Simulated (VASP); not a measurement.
# Si2Ni (Fddd) in VASP: single point with PBE

Aim: the single point of Si2Ni with PBE.

All numbers are computed with VASP 6.6.1; they aren't measurements. Logs are shortened: lines on timing, memory, paths and dates and some standing lists are left out, and cuts for length are marked.

## 1. The cell of the first run

Symmetry: Fddd, No. 70, orthorhombic system. The conventional cell has a = 4.466 Å, b = 7.766 Å, c = 8.242 Å, α = 90.00°, β = 90.00°, γ = 90.00°. Ni (site symmetry 222) has 10 Si at 2.42 to 2.59 Å and 4 Ni at 3.04 Å within 3.2 Å. Si (site symmetry 2) has 5 Ni at 2.42 to 2.59 Å and 9 Si at 2.45 to 3.04 Å within 3.2 Å.

## 2. Single point, PBE

INCAR

```
SYSTEM = Si2Ni
  PREC = Accurate
  ENCUT = 520
  EDIFF = 1E-6
  ISMEAR = 0
  SIGMA = 0.2727
  LREAL = .FALSE.
  LASPH = .TRUE.
  NELM = 100
  ALGO = Normal
  ISIF = 2
  LWAVE = .FALSE.
  LCHARG = .FALSE.
  GGA = PE
  NBANDS = 27
```

KPOINTS

```
regular mesh
0
G
  8 8 8
  0 0 0
```

POSCAR

```
Si2Ni
1.0
    0.0000000000      4.4662120000      0.0000000000
    0.0000000000     -2.2331060000      4.1208820000
    3.8829670000      2.2331060000      0.0000000000
Ni Si
2 4
Direct
    0.0000000000      0.0000000000      0.0000000000
    0.2500000000      0.5000000000      0.5000000000
    0.6700000000      0.0000000000      0.6600000000
    0.3300000000      0.0000000000      0.3400000000
    0.5800000000      0.5000000000      0.8400000000
    0.9200000000      0.5000000000      0.1600000000
```

Potentials or basis: VASP PAW PBE potentials, release 64 (Ni, Si).

Run with:

```
$ cat potpaw_PBE.64/Ni/POTCAR potpaw_PBE.64/Si/POTCAR > POTCAR
$ mpirun -np 1 vasp_std > vasp.out
```

OUTCAR:

```text
SYSTEM = Si2Ni
   PREC = Accurate
   ENCUT = 520
   EDIFF = 1E-6
   ISMEAR = 0
   LREAL = .FALSE.
   LASPH = .TRUE.
   NELM = 100
   ISIF = 2
   GGA = PE

 ion  position               nearest neighbor table
   1  0.000  0.000  0.000-   5 2.42   6 2.42   5 2.42   6 2.42   3 2.56   4 2.56   3 2.59   4 2.59
                             3 2.59   4 2.59   2 3.04   2 3.04   2 3.04   2 3.04
   2  0.250  0.500  0.500-   3 2.42   4 2.42   4 2.42   3 2.42   6 2.56   5 2.56   6 2.59   5 2.59
                             5 2.59   6 2.59   1 3.04   1 3.04   1 3.04   1 3.04
   3  0.670  0.000  0.660-   2 2.42   2 2.42   5 2.45   5 2.45   4 2.56   4 2.56   1 2.56   1 2.59
                             1 2.59   4 2.64   6 3.04   6 3.04   6 3.04   6 3.04
   4  0.330  0.000  0.340-   2 2.42   2 2.42   6 2.45   6 2.45   3 2.56   3 2.56   1 2.56   1 2.59
                             1 2.59   3 2.64   5 3.04   5 3.04   5 3.04   5 3.04
   5  0.580  0.500  0.840-   1 2.42   1 2.42   3 2.45   3 2.45   6 2.56   6 2.56   2 2.56   2 2.59
                             2 2.59   6 2.64   4 3.04   4 3.04   4 3.04   4 3.04
   6  0.920  0.500  0.160-   1 2.42   1 2.42   4 2.45   4 2.45   5 2.56   5 2.56   2 2.56   2 2.59
                             2 2.59   5 2.64   3 3.04   3 3.04   3 3.04   3 3.04

  LATTYP: Found a face centered orthorhombic cell.
 ALAT       =     4.4662120000
 B/A-ratio  =     1.7388189365
 C/A-ratio  =     1.8453588858

  Lattice vectors:

 A1 = (   3.8829670000,   0.0000000000,  -4.1208820000)
 A2 = (   0.0000000000,   2.2331060000,  -4.1208820000)
 A3 = (   3.8829670000,   2.2331060000,   0.0000000000)

Analysis of symmetry for initial positions (statically):
=====================================================================
 Subroutine PRICEL returns:
 Original cell was already a primitive cell.

 Routine SETGRP: Setting up the symmetry group for a
 face centered orthorhombic supercell.

 Subroutine GETGRP returns: Found  8 space group operations
 (whereof  4 operations were pure point group operations)
 out of a pool of  8 trial point group operations.

The static configuration has the point symmetry D_2 .
 The point group associated with its full space group is D_2h.

Analysis of symmetry for dynamics (positions and initial velocities):
=====================================================================
 Subroutine PRICEL returns:
 Original cell was already a primitive cell.

 Routine SETGRP: Setting up the symmetry group for a
 face centered orthorhombic supercell.

 Subroutine GETGRP returns: Found  8 space group operations
 (whereof  4 operations were pure point group operations)
 out of a pool of  8 trial point group operations.

The dynamic configuration has the point symmetry D_2 .
 The point group associated with its full space group is D_2h.

 Subroutine INISYM returns: Found  8 space group operations
 (whereof  4 operations are pure point group operations),
 and found     1 'primitive' translations

----------------------------------------------------------------------------------------

                                     Primitive cell

  volume of cell :      71.4650

  direct lattice vectors                    reciprocal lattice vectors
     0.000000000  4.466212000  0.000000000    -0.128767512  0.223903388  0.121333249
     0.000000000 -2.233106000  4.120882000     0.000000000  0.000000000  0.242666497
     3.882967000  2.233106000  0.000000000     0.257535024  0.000000000  0.000000000

  length of vectors
     4.466212000  4.687049271  4.479307439     0.285369159  0.242666497  0.257535024

  position of ions in fractional coordinates (direct lattice)
     0.000000000  0.000000000  0.000000000
     0.250000000  0.500000000  0.500000000
     0.670000000  0.000000000  0.660000000
     0.330000000  0.000000000  0.340000000
     0.580000000  0.500000000  0.840000000
     0.920000000  0.500000000  0.160000000

  ion indices of the primitive-cell ions
   primitive index   ion index
                 1           1
                 2           2
                 3           3
                 4           4
                 5           5
                 6           6

----------------------------------------------------------------------------------------

 KPOINTS: regular mesh

Automatic generation of k-mesh.
 Grid dimensions read from file:
 generate k-points for:    8    8    8

 Generating k-lattice:

  Cartesian coordinates                     Fractional coordinates (reciprocal lattice)
    -0.016095939  0.027987924  0.015166656     0.125000000  0.000000000 -0.000000000
     0.000000000  0.000000000  0.030333312     0.000000000  0.125000000  0.000000000
     0.032191878  0.000000000  0.000000000     0.000000000  0.000000000  0.125000000

  Length of vectors
     0.035671145  0.030333312  0.032191878

  Shift w.r.t. Gamma in fractional coordinates (k-lattice)
     0.000000000  0.000000000  0.000000000

 Subroutine IBZKPT returns following result:
 ===========================================

 Found     95 irreducible k-points:

 Following reciprocal coordinates:
            Coordinates               Weight
  0.000000  0.000000  0.000000      1.000000
  0.125000  0.000000  0.000000      8.000000
  0.250000  0.000000  0.000000      8.000000
  0.375000  0.000000  0.000000      8.000000
  0.500000  0.000000  0.000000      4.000000
  0.000000  0.125000  0.000000      2.000000
[... 16 lines left out ...]
  0.250000  0.000000  0.125000      4.000000
  0.375000  0.000000  0.125000      8.000000
 [... further k-points ...]
   k-points           NKPTS =     95   k-points in BZ     NKDIM =     95   number of bands    NBANDS=     27
   number of dos      NEDOS =    301   number of ions     NIONS =      6
   total plane-waves  NPLWV =  46656
   dimension x,y,z NGX =    36 NGY =   36 NGZ =   36
   dimension x,y,z NGXF=    72 NGYF=   72 NGZF=   72
   ions per type =               2   4
   NGX,Y,Z   is equivalent  to a cutoff of  13.40, 12.77, 13.36 a.u.
   NGXF,Y,Z  is equivalent  to a cutoff of  26.80, 25.54, 26.72 a.u.
 SYSTEM =  Si2Ni
   PREC   = accura    normal or accurate (medium, high low for compatibility)
   ISTART =      0    job   : 0-new  1-cont  2-samecut
   ICHARG =      2    charge: 1-file 2-atom 10-const
   ISPIN  =      1    spin polarized calculation?
   LNONCOLLINEAR =      F non collinear calculations
   LSORBIT =      F    spin-orbit coupling
   LASPH  =      T    aspherical Exc in radial PAW
   ENCUT  =  520.0 eV  38.22 Ry    6.18 a.u.   8.30  8.71  8.33*2*pi/ulx,y,z
   NELM   =    100;   NELMIN=  2; NELMDL= -5     # of ELM steps
   EDIFF  = 0.1E-05   stopping-criterion for ELM
   LREAL  =      F    real-space projection
   EDIFFG = 0.1E-04   stopping-criterion for IOM
   NSW    =      0    number of steps for IOM
   IBRION =     -1    ionic relax: 0-MD 1-quasi-New 2-CG
   NFREE  =      0    steps in history (QN), initial steepest desc. (CG)
   ISIF   =      2    stress and relaxation
   ISYM   =      2    0-nonsym 1-usesym 2-fastsym
   POTIM  = 0.5000    time-step for ionic-motion
   TEBEG  =    0.0;   TEEND  =   0.0 temperature during run
   PSTRESS=    0.0 pullay stress
   NELECT =      36.0000    total number of electrons
   NUPDOWN=      -1.0000    fix difference up-down
   EMIN   =  10.00;   EMAX   =-10.00  energy-range for DOS
   EFERMI =   0.00;   METHOD = LEGACY
   ISMEAR =     0;   SIGMA  =   0.27  broadening in eV -4-tet -1-fermi 0-gaus
   EFERMI_NEDOS =   21; number of points for ismear=-14 and -15
   IALGO  =     38    algorithm
   IMIX   =      4    mixing-type and parameters
     AMIX     =   0.40;   BMIX     =  1.00
     AMIX_MAG =   1.60;   BMIX_MAG =  1.00
  volume/ion in A,a.u.               =      11.91        80.38
  Fermi-wavevector in a.u.,A,eV,Ry     =   1.302601  2.461558 23.085933  1.696768
  Thomas-Fermi vector in A             =   2.433658
   LORBIT       =      0    0 simple, 1 ext, 2 COOP (PROOUT), +10 PAW based schemes
   GGA     = PE    functional components
   LHFCALC =     F    Hartree Fock is set to
   AEXX    =    0.0000 exact exchange contribution
   IVDW    =     0    specifies the selected vdW correction
   LEPSILON=     F    determine dielectric tensor
   LRPA    =     F    only Hartree local field effects (RPA)
 non-spin polarized calculation
 Gauss-broadening in eV      SIGMA  =   0.27
  energy-cutoff  :      520.00
  volume of cell :       71.46
 maximum number of plane-waves:      1949
 NGX is ok and might be reduce to    36

 number of electron      36.0000016 magnetization

 Free energy of the ion-electron system (eV)
  ---------------------------------------------------
  ext. energy  EPLUGINS =         0.00000000
  ---------------------------------------------------
  free energy    TOTEN  =       -32.27606869 eV

  energy without entropy =      -32.16596098  energy(sigma->0) =      -32.22101483

 E-fermi :  11.9243     XC(G=0): -12.2338

 val. band max:       11.9180011390   @ k =   0.2500   0.2500   0.0000
 cond. band min:      11.9671467709   @ k =   0.1250   0.1250   0.0000
 fundamental gap:      0.0491456319
 Fermi energy:        11.9242876774

 k-point     1 :       0.0000    0.0000    0.0000
  band No.  band energies     occupation
      1      -2.9317      2.00000
      2       3.8545      2.00000
      3       4.9296      2.00000
      4       5.7103      2.00000
      5       5.8036      2.00000
      6       6.4557      2.00000
[... 19 lines left out ...]
     26      16.9111      0.00000
     27      17.2263      0.00000

 k-point     2 :       0.1250    0.0000    0.0000
  band No.  band energies     occupation
      1      -2.7502      2.00000
      2       3.5763      2.00000
      3       4.4853      2.00000
      4       5.1901      2.00000
      5       5.9646      2.00000
      6       6.4230      2.00000
[... 652 lines left out ...]
 k-point    24 :       0.3750    0.0000    0.1250
  band No.  band energies     occupation
      1      -1.6292      2.00000
      2       2.1258      2.00000
      3       2.9210      2.00000
      4       4.1056      2.00000
      5       5.4786      2.00000
      6       6.2306      2.00000
[... 19 lines left out ...]
     26      17.6373      0.00000
     27      17.8163      0.00000

 [... further k-points ...]

------------------------ aborting loop because EDIFF is reached ----------------------------------------

  FORCE on cell =-STRESS in cart. coord.  units (eV):
  Direction    XX          YY          ZZ          XY          YZ          ZX
  --------------------------------------------------------------------------------------
  -------------------------------------------------------------------------------------
  Total        2.9594115      2.4427548      7.5841973      0.0000000      0.0000000      0.0000000
  in kB       66.3472192     54.7642629    170.0305620      0.0000000      0.0000000      0.0000000
  external PRESSURE =      97.0473480 kB  Pullay stress =       0.0000000 kB

 VOLUME and BASIS-vectors are now :
 -----------------------------------------------------------------------------
  energy-cutoff  :      520.00
  volume of cell :       71.46
      direct lattice vectors                 reciprocal lattice vectors
     0.000000000  4.466212000  0.000000000    -0.128767512  0.223903388  0.121333249
     0.000000000 -2.233106000  4.120882000     0.000000000  0.000000000  0.242666497
     3.882967000  2.233106000  0.000000000     0.257535024  0.000000000  0.000000000

 POSITION                                       TOTAL-FORCE (eV/Angst)
 -----------------------------------------------------------------------------------
      0.00000      0.00000      0.00000         0.000000      0.000000     -0.000000
      1.94148      1.11655      2.06044         0.000000      0.000000     -0.000000
      2.56276      4.46621      0.00000         0.204065      0.000000     -0.000000
      1.32021      2.23311      0.00000        -0.204065      0.000000      0.000000
      3.26169      3.34966      2.06044        -0.204065      0.000000     -0.000000
      0.62127      3.34966      2.06044         0.204065      0.000000      0.000000
 -----------------------------------------------------------------------------------
    total drift:                               -0.000000      0.000000      0.000000

  FREE ENERGIE OF THE ION-ELECTRON SYSTEM (eV)
  ---------------------------------------------------
  free  energy   TOTEN  =       -32.2760686865 eV

  energy  without entropy=      -32.1659609835  energy(sigma->0) =      -32.22101483
```

Wall time 2.7 min (1 thread of Intel Xeon Platinum 8259CL at 2.50GHz (Skylake/Cascade Lake), shared host); peak memory 0.3 GiB.

Results:

```
Free energy            : -32.2761 eV
Pressure               : 9.7 GPa
Largest force          : 0.204 eV/Å
Band gap on the k mesh : zero (bands 18 and 19 overlap by 1.74 eV)
```

Forces on the atoms (eV/Å):
```
Ni   0.000  0.000  0.000
Ni   0.000  0.000  0.000
Si   0.204  0.000  0.000
Si  -0.204  0.000  0.000
Si  -0.204  0.000  0.000
Si   0.204  0.000  0.000
```

Levels at points of the mesh, in eV from the Fermi level:
```tsv
k point	band 16	band 17	band 18	band 19	band 20	band 21
(0.00, 0.00, 0.00)	-0.84	-0.77	-0.71	-0.62	-0.23	-0.12
(0.50, 0.00, 0.00)	-1.72	-1.35	0.05	1.45	1.79	2.88
(0.00, 0.50, 0.00)	-0.92	-0.91	-0.91	-0.04	-0.04	2.28
(0.00, 0.00, 0.50)	-1.22	-0.92	-0.92	-0.26	-0.26	3.45
(0.00, 0.50, 0.50)	-1.81	1.13	1.13	1.56	1.56	3.09
```

Caveat: the stress differs along the axes, from 5 to 17 GPa; so wide a smearing shifts energies and pressures. Spin polarisation is off, so any magnetic state and its effect on volume and gap are missing.

The gap in the log of VASP goes by the Fermi energy; the results here count the filled bands.